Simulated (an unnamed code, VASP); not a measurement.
**Two plane-wave programs on Al3Cu2**

The input POSCAR:

```
Al3Cu2
1.0
    4.1018117831      0.0000000000      0.0000000000
   -2.0509058916      3.5522732057      0.0000000000
    0.0000000000      0.0000000000      4.9898613934
Al Cu
3 2
Direct
    0.0000000000      0.0000000000      0.0000000000
    0.3333333333      0.6666666667      0.3501725384
    0.6666666667      0.3333333333      0.6498274616
    0.3333333333      0.6666666667      0.8401683188
    0.6666666667      0.3333333333      0.1598316812
```

Contents of INCAR.step1:

```
SYSTEM = Al3Cu2
  PREC = Accurate
  ENCUT = 520
  ISMEAR = 0
  SIGMA = 0.15
  LREAL = .False.
  LASPH = .True.
  NELM = 60
  NBANDS = 24
  GGA = PE
  ALGO = Normal
  EDIFF = 1E-4
  LWAVE = .True.
  LCHARG = .False.
```

The input INCAR.step2:

```
SYSTEM = Al3Cu2
  PREC = Accurate
  ENCUT = 520
  EDIFF = 1E-6
  ISMEAR = 0
  SIGMA = 0.15
  LREAL = .False.
  LASPH = .True.
  NELM = 60
  ALGO = Normal
  ISIF = 2
  LWAVE = .False.
  LCHARG = .False.
  METAGGA = R2SCAN
  LMIXTAU = .True.
  NBANDS = 24
  ISTART = 1
```

Contents of KPOINTS:

```
regular mesh
0
Gamma
  12 12 10
  0 0 0
```

Input for the unnamed code:

```yaml
crystal:
  lattice:
    - [4.1018117831, 0.0, 0.0]
    - [-2.0509058916, 3.5522732057, 0.0]
    - [0.0, 0.0, 4.9898613934]
  atoms:
    - { symbol: Al, position: [0.0, 0.0, 0.0] }
    - { symbol: Al, position: [0.3333333333, 0.6666666667, 0.3501725384] }
    - { symbol: Al, position: [0.6666666667, 0.3333333333, 0.6498274616] }
    - { symbol: Cu, position: [0.3333333333, 0.6666666667, 0.8401683188] }
    - { symbol: Cu, position: [0.6666666667, 0.3333333333, 0.1598316812] }
basis:
  ecutwfc: 500
kpoints:
  mp_grid: { grid: [12, 12, 10] }
hamiltonian:
  xc: r2scan
scf:
  occupations: { method: gaussian, width: 0.15 }
output:
  forces: true
  stress: true
  eigenvalues: true
  write_density: true
  write_potential: true
  elf: true
  volumetric_format: npy
```

Alike in both runs: task single point; functional r2SCAN; k mesh 12 × 12 × 10; occupations gaussian, width 0.15 eV; no spin polarisation.

|  | VASP | unnamed code |
| --- | --- | --- |
| version | VASP 6.6.1 | unnamed code |
| potentials or method | VASP PAW PBE potentials, release 64 (Al, Cu) | scalar-relativistic, plane waves, PAW |
| plane-wave cutoff (eV) | 520 | 500 |
| valence electrons in the cell | 31 | 47 |

|  | VASP | unnamed code | unnamed code less VASP |
| --- | --- | --- | --- |
| gap on the k mesh at the Fermi level (eV) | none | none | - |
| pressure (GPa) | -0.1 | 0.0 | +0.09 |
| traceless stress, the component that is largest in VASP (GPa) | 0.16 | 0.13 | -0.026 |

VASP's potentials were made for PBE, not for r2SCAN. A gap of «none» marks a metal or a gap that the smearing closes. The functional is the same, so the differences come from potentials, cutoffs and numerics. VASP's potentials hold 31 valence electrons a cell and the unnamed code's 47, so a difference there can come from the potentials and not from the codes.

Cost of the runs:

|  | unnamed code | VASP |
| --- | --- | --- |
| wall time | 111 s | not given |
| run on | 1 thread | 1 core |
| processor | Intel Xeon at 2.5 GHz (Skylake/Cascade Lake) | Intel Xeon 8259CL |
| launch command | `dft run input.yaml --threads 1 --pin off --max-ram 2560MiB --backend cpu --events-out ev --progress --plain --runs-dir out` | `mpirun -np 1 vasp_std > vasp.out` |

Each run was timed once on a host shared with other jobs, which can slow it. A run may also have computed things that aren't shown. The unnamed code was a development build.
